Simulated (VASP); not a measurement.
# Al3C (P6/mmm) in VASP: a series of runs

Runs on Al3C. Level: PBE. Tasks: single point.

Program: VASP 6.6.1. These are calculated values, not measurements. Logs are shortened: lines on timing, memory, paths and dates and some standing lists are left out, and cuts for length are marked.

### Step 1. The cell of the first run

The structure is hexagonal, space group P6/mmm (No. 191). The conventional cell has a = 3.922 Å, b = 3.922 Å, c = 4.139 Å, α = 90.00°, β = 90.00°, γ = 120.00°. Al (site symmetry 6/mmm) has 2 C at 2.07 Å within 2.7 Å. Within 3.1 Å of Al (site symmetry -6m2) lie 9 Al at 2.26 to 3.07 Å and 3 C at 2.26 Å. C (site symmetry 6/mmm) has 8 Al at 2.07 to 2.26 Å within 2.7 Å.

### Step 2. Single point, PBE

The input, INCAR:

```
SYSTEM = Al3C
ALGO = Normal
EDIFF = 1E-6
ENCUT = 600
GGA = PE
GGA_COMPAT = .False.
ISIF = 2
ISMEAR = 0
LASPH = .True.
LCHARG = .False.
LREAL = .False.
LWAVE = .False.
NBANDS = 14
NELM = 120
PREC = Accurate
SIGMA = 0.1
```

The input, KPOINTS:

```
k-points
0
Gamma
  6 6 4
  0 0 0
```

The input, POSCAR:

```
Al3C
1.0
    3.9217847609      0.0000000000      0.0000000000
   -1.9608923805      3.3963652312      0.0000000000
    0.0000000000      0.0000000000      4.1390368474
Al C
3 1
Direct
    0.0000000000      0.0000000000      0.5000000000
    0.3333333333      0.6666666667      0.0000000000
    0.6666666667      0.3333333333      0.0000000000
    0.0000000000      0.0000000000      0.0000000000
```

Potentials or basis: VASP PAW PBE potentials, release 64 (Al, C).

On the command line:

```
> cat potpaw_PBE.64/Al/POTCAR potpaw_PBE.64/C/POTCAR > POTCAR
> mpirun -np 1 vasp_std > vasp.out
```

OUTCAR:

```text
SYSTEM = Al3C
   EDIFF = 1E-6
   ENCUT = 600
   GGA = PE
   ISIF = 2
   ISMEAR = 0
   LASPH = .True.
   LREAL = .False.
   NELM = 120
   PREC = Accurate

 ion  position               nearest neighbor table
   1  0.000  0.000  0.500-   4 2.07   4 2.07   2 3.07   2 3.07   3 3.07   3 3.07   3 3.07   3 3.07
                             2 3.07   2 3.07   3 3.07   3 3.07   2 3.07   2 3.07
   2  0.333  0.667  0.000-   3 2.26   4 2.26   3 2.26   4 2.26   4 2.26   3 2.26   1 3.07   1 3.07
                             1 3.07   1 3.07   1 3.07   1 3.07
   3  0.667  0.333  0.000-   2 2.26   4 2.26   2 2.26   4 2.26   4 2.26   2 2.26   1 3.07   1 3.07
                             1 3.07   1 3.07   1 3.07   1 3.07
   4  0.000  0.000  0.000-   1 2.07   1 2.07   3 2.26   2 2.26   3 2.26   2 2.26   3 2.26   2 2.26

  LATTYP: Found a hexagonal cell.
 ALAT       =     3.9217847609
 C/A-ratio  =     1.0553962289

  Lattice vectors:

 A1 = (   3.9217847609,   0.0000000000,   0.0000000000)
 A2 = (  -1.9608923805,   3.3963652312,   0.0000000000)
 A3 = (   0.0000000000,   0.0000000000,   4.1390368474)

Analysis of symmetry for initial positions (statically):
=====================================================================
 Subroutine PRICEL returns:
 Original cell was already a primitive cell.

 Routine SETGRP: Setting up the symmetry group for a
 hexagonal supercell.

 Subroutine GETGRP returns: Found 24 space group operations
 (whereof 24 operations were pure point group operations)
 out of a pool of 24 trial point group operations.

The static configuration has the point symmetry D_6h.

Analysis of symmetry for dynamics (positions and initial velocities):
=====================================================================
 Subroutine PRICEL returns:
 Original cell was already a primitive cell.

 Routine SETGRP: Setting up the symmetry group for a
 hexagonal supercell.

 Subroutine GETGRP returns: Found 24 space group operations
 (whereof 24 operations were pure point group operations)
 out of a pool of 24 trial point group operations.

The dynamic configuration has the point symmetry D_6h.

 Subroutine INISYM returns: Found 24 space group operations
 (whereof 24 operations are pure point group operations),
 and found     1 'primitive' translations

----------------------------------------------------------------------------------------

                                     Primitive cell

  volume of cell :      55.1312

  direct lattice vectors                    reciprocal lattice vectors
     3.921784761  0.000000000  0.000000000     0.254985947  0.147216205  0.000000000
    -1.960892381  3.396365231  0.000000000     0.000000000  0.294432410  0.000000000
     0.000000000  0.000000000  4.139036847     0.000000000  0.000000000  0.241602101

  length of vectors
     3.921784761  3.921784761  4.139036847     0.294432410  0.294432410  0.241602101

  position of ions in fractional coordinates (direct lattice)
     0.000000000  0.000000000  0.500000000
     0.333333333  0.666666667  0.000000000
     0.666666667  0.333333333  0.000000000
     0.000000000  0.000000000  0.000000000

  ion indices of the primitive-cell ions
   primitive index   ion index
                 1           1
                 2           2
                 3           3
                 4           4

----------------------------------------------------------------------------------------

 KPOINTS: k-points

Automatic generation of k-mesh.
 Grid dimensions read from file:
 generate k-points for:    6    6    4

 Generating k-lattice:

  Cartesian coordinates                     Fractional coordinates (reciprocal lattice)
     0.042497658  0.024536034  0.000000000     0.166666667  0.000000000  0.000000000
     0.000000000  0.049072068  0.000000000     0.000000000  0.166666667  0.000000000
     0.000000000  0.000000000  0.060400525     0.000000000  0.000000000  0.250000000

  Length of vectors
     0.049072068  0.049072068  0.060400525

  Shift w.r.t. Gamma in fractional coordinates (k-lattice)
     0.000000000  0.000000000  0.000000000

 Subroutine IBZKPT returns following result:
 ===========================================

 Found     21 irreducible k-points:

 Following reciprocal coordinates:
            Coordinates               Weight
  0.000000  0.000000  0.000000      1.000000
  0.166667  0.000000  0.000000      6.000000
  0.333333  0.000000  0.000000      6.000000
  0.500000  0.000000  0.000000      3.000000
  0.166667  0.166667  0.000000      6.000000
  0.333333  0.166667  0.000000     12.000000
[... 13 lines left out ...]
  0.333333  0.166667  0.500000     12.000000
  0.333333  0.333333  0.500000      2.000000
   k-points           NKPTS =     21   k-points in BZ     NKDIM =     21   number of bands    NBANDS=     14
   number of dos      NEDOS =    301   number of ions     NIONS =      4
   total plane-waves  NPLWV =  36864
   dimension x,y,z NGX =    32 NGY =   32 NGZ =   36
   dimension x,y,z NGXF=    64 NGYF=   64 NGZF=   72
   ions per type =               3   1
   NGX,Y,Z   is equivalent  to a cutoff of  13.56, 13.56, 14.46 a.u.
   NGXF,Y,Z  is equivalent  to a cutoff of  27.13, 27.13, 28.92 a.u.
 SYSTEM =  Al3C
   PREC   = accura    normal or accurate (medium, high low for compatibility)
   ISTART =      0    job   : 0-new  1-cont  2-samecut
   ICHARG =      2    charge: 1-file 2-atom 10-const
   ISPIN  =      1    spin polarized calculation?
   LNONCOLLINEAR =      F non collinear calculations
   LSORBIT =      F    spin-orbit coupling
   LASPH  =      T    aspherical Exc in radial PAW
   ENCUT  =  600.0 eV  44.10 Ry    6.64 a.u.   7.83  7.83  8.27*2*pi/ulx,y,z
   NELM   =    120;   NELMIN=  2; NELMDL= -5     # of ELM steps
   EDIFF  = 0.1E-05   stopping-criterion for ELM
   LREAL  =      F    real-space projection
   EDIFFG = 0.1E-04   stopping-criterion for IOM
   NSW    =      0    number of steps for IOM
   IBRION =     -1    ionic relax: 0-MD 1-quasi-New 2-CG
   NFREE  =      0    steps in history (QN), initial steepest desc. (CG)
   ISIF   =      2    stress and relaxation
   ISYM   =      2    0-nonsym 1-usesym 2-fastsym
   POTIM  = 0.5000    time-step for ionic-motion
   TEBEG  =    0.0;   TEEND  =   0.0 temperature during run
   PSTRESS=    0.0 pullay stress
   NELECT =      13.0000    total number of electrons
   NUPDOWN=      -1.0000    fix difference up-down
   EMIN   =  10.00;   EMAX   =-10.00  energy-range for DOS
   EFERMI =   0.00;   METHOD = LEGACY
   ISMEAR =     0;   SIGMA  =   0.10  broadening in eV -4-tet -1-fermi 0-gaus
   EFERMI_NEDOS =   21; number of points for ismear=-14 and -15
   IALGO  =     38    algorithm
   IMIX   =      4    mixing-type and parameters
     AMIX     =   0.40;   BMIX     =  1.00
     AMIX_MAG =   1.60;   BMIX_MAG =  1.00
  volume/ion in A,a.u.               =      13.78        93.01
  Fermi-wavevector in a.u.,A,eV,Ry     =   1.011401  1.911271 13.917840  1.022932
  Thomas-Fermi vector in A             =   2.144449
   LORBIT       =      0    0 simple, 1 ext, 2 COOP (PROOUT), +10 PAW based schemes
   GGA     = PE    functional components
   LHFCALC =     F    Hartree Fock is set to
   AEXX    =    0.0000 exact exchange contribution
   IVDW    =     0    specifies the selected vdW correction
   LEPSILON=     F    determine dielectric tensor
   LRPA    =     F    only Hartree local field effects (RPA)
 non-spin polarized calculation
 Gauss-broadening in eV      SIGMA  =   0.10
  energy-cutoff  :      600.00
  volume of cell :       55.13
 maximum number of plane-waves:      1878
 NGX is ok and might be reduce to    32

 number of electron      13.0000000 magnetization

 Free energy of the ion-electron system (eV)
  ---------------------------------------------------
  ext. energy  EPLUGINS =         0.00000000
  ---------------------------------------------------
  free energy    TOTEN  =       -15.48309795 eV

  energy without entropy =      -15.46906801  energy(sigma->0) =      -15.47608298

 E-fermi :   8.2546     XC(G=0): -10.4276

 val. band max:        8.2246924032   @ k =   0.1667   0.1667   0.5000
 cond. band min:       8.2728019887   @ k =   0.1667   0.0000   0.0000
 fundamental gap:      0.0481095855
 Fermi energy:         8.2545541937

 k-point     1 :       0.0000    0.0000    0.0000
  band No.  band energies     occupation
      1      -6.3476      2.00000
      2       2.2566      2.00000
      3       3.5794      2.00000
      4       3.5794      2.00000
      5       3.6636      2.00000
      6       6.8212      2.00000
      7       7.6496      2.00000
      8       7.6496      2.00000
      9      10.9772      0.00000
     10      12.0760      0.00000
     11      14.0450      0.00000
     12      14.0450      0.00000
     13      16.2049      0.00000
     14      16.2049      0.00000

 k-point     2 :       0.1667    0.0000    0.0000
  band No.  band energies     occupation
      1      -6.0957      2.00000
      2       1.6651      2.00000
      3       2.4573      2.00000
      4       3.1586      2.00000
      5       4.6310      2.00000
      6       6.8347      2.00000
      7       8.2728      0.79636
      8       8.6139      0.00000
      9      10.2688      0.00000
     10      12.6953      0.00000
     11      13.4544      0.00000
     12      13.6483      0.00000
     13      14.2783      0.00000
     14      14.7813      0.00000

 k-point     3 :       0.3333    0.0000    0.0000
  band No.  band energies     occupation
      1      -5.4479      2.00000
      2      -0.2993      2.00000
      3       2.5671      2.00000
      4       2.9447      2.00000
      5       4.9173      2.00000
      6       6.6948      2.00000
      7       8.8951      0.00000
      8       9.5153      0.00000
      9      10.6310      0.00000
     10      11.7266      0.00000
     11      12.8812      0.00000
     12      13.2284      0.00000
     13      13.7344      0.00000
     14      14.8873      0.00000

 k-point     4 :       0.5000    0.0000    0.0000
  band No.  band energies     occupation
      1      -4.9784      2.00000
      2      -1.2405      2.00000
      3       2.3360      2.00000
      4       3.2584      2.00000
      5       4.7998      2.00000
      6       7.7393      2.00000
      7       8.1620      1.80947
      8       8.1853      1.67252
      9      11.7327      0.00000
     10      12.4636      0.00000
     11      13.3012      0.00000
     12      13.3828      0.00000
     13      13.6534      0.00000
     14      14.5120      0.00000

 k-point     5 :       0.1667    0.1667    0.0000
  band No.  band energies     occupation
      1      -5.6396      2.00000
      2       0.3853      2.00000
      3       2.0544      2.00000
      4       2.8066      2.00000
      5       5.4154      2.00000
      6       7.4509      2.00000
      7       8.0901      1.98000
      8       9.3889      0.00000
      9      10.3849      0.00000
     10      12.0779      0.00000
     11      12.0801      0.00000
[... 225 lines left out ...]
 k-point    19 :       0.1667    0.1667    0.5000
  band No.  band energies     occupation
      1      -5.1848      2.00000
      2       0.1533      2.00000
      3       0.9072      2.00000
      4       2.4617      2.00000
      5       5.8703      2.00000
      6       7.7544      2.00000
      7       7.9506      1.99998
      8       8.2247      1.32720
      9      10.8685      0.00000
     10      11.1210      0.00000
     11      13.2953      0.00000
     12      14.8144      0.00000
     13      15.3175      0.00000
     14      17.1162      0.00000

 k-point    20 :       0.3333    0.1667    0.5000
  band No.  band energies     occupation
      1      -4.6103      2.00000
      2      -0.2214      2.00000
      3       0.9752      2.00000
      4       1.6392      2.00000
      5       4.5194      2.00000
      6       6.7277      2.00000
      7       7.5458      2.00000
      8      10.3709      0.00000
      9      10.9452      0.00000
     10      12.2487      0.00000
     11      13.7046      0.00000
     12      16.2131      0.00000
     13      16.8905      0.00000
     14      17.3778      0.00000

 k-point    21 :       0.3333    0.3333    0.5000
  band No.  band energies     occupation
      1      -4.3872      2.00000
      2       0.2481      2.00000
      3       0.2481      2.00000
      4       1.3417      2.00000
      5       4.9887      2.00000
      6       4.9887      2.00000
      7      10.1755      0.00000
      8      10.1755      0.00000
      9      10.2671      0.00000
     10      11.4421      0.00000
     11      16.0824      0.00000
     12      16.0824      0.00000
     13      16.5983      0.00000
     14      18.1140      0.00000

------------------------ aborting loop because EDIFF is reached ----------------------------------------

  FORCE on cell =-STRESS in cart. coord.  units (eV):
  Direction    XX          YY          ZZ          XY          YZ          ZX
  --------------------------------------------------------------------------------------
  -------------------------------------------------------------------------------------
  Total       11.0763268     11.0763268     -3.0042101     -0.0000000      0.0000000     -0.0000000
  in kB      321.8910569    321.8910569    -87.3058713     -0.0000000      0.0000000     -0.0000000
  external PRESSURE =     185.4920808 kB  Pullay stress =       0.0000000 kB

 VOLUME and BASIS-vectors are now :
 -----------------------------------------------------------------------------
  energy-cutoff  :      600.00
  volume of cell :       55.13
      direct lattice vectors                 reciprocal lattice vectors
     3.921784761  0.000000000  0.000000000     0.254985947  0.147216205  0.000000000
    -1.960892381  3.396365231  0.000000000     0.000000000  0.294432410  0.000000000
     0.000000000  0.000000000  4.139036847     0.000000000  0.000000000  0.241602101

 POSITION                                       TOTAL-FORCE (eV/Angst)
 -----------------------------------------------------------------------------------
      0.00000      0.00000      2.06952         0.000000      0.000000      0.000000
     -0.00000      2.26424      0.00000        -0.000000      0.000000      0.000000
      1.96089      1.13212      0.00000         0.000000      0.000000      0.000000
      0.00000      0.00000      0.00000         0.000000      0.000000      0.000000
 -----------------------------------------------------------------------------------
    total drift:                                0.000000     -0.000000     -0.000000

  FREE ENERGIE OF THE ION-ELECTRON SYSTEM (eV)
  ---------------------------------------------------
  free  energy   TOTEN  =       -15.4830979509 eV

  energy  without entropy=      -15.4690680120  energy(sigma->0) =      -15.47608298
```

It took 13 s on 1 thread of Intel Xeon (Emerald Rapids), shared host; peak memory 0.18 GiB.

What came out:

| Property | Result |
| --- | --- |
| Free energy | -15.4831 eV |
| Pressure | 18.5 GPa |
| Band gap on the k mesh | zero (an odd number of electrons rules out a gap without spin polarisation) |

Caveat: the k points lie up to 0.38 Å⁻¹ apart, too coarse for converged energies and pressures of a metal.

(Part 1 of 2 ends here.)

The gap in the log of VASP goes by the Fermi energy; the results here count the filled bands.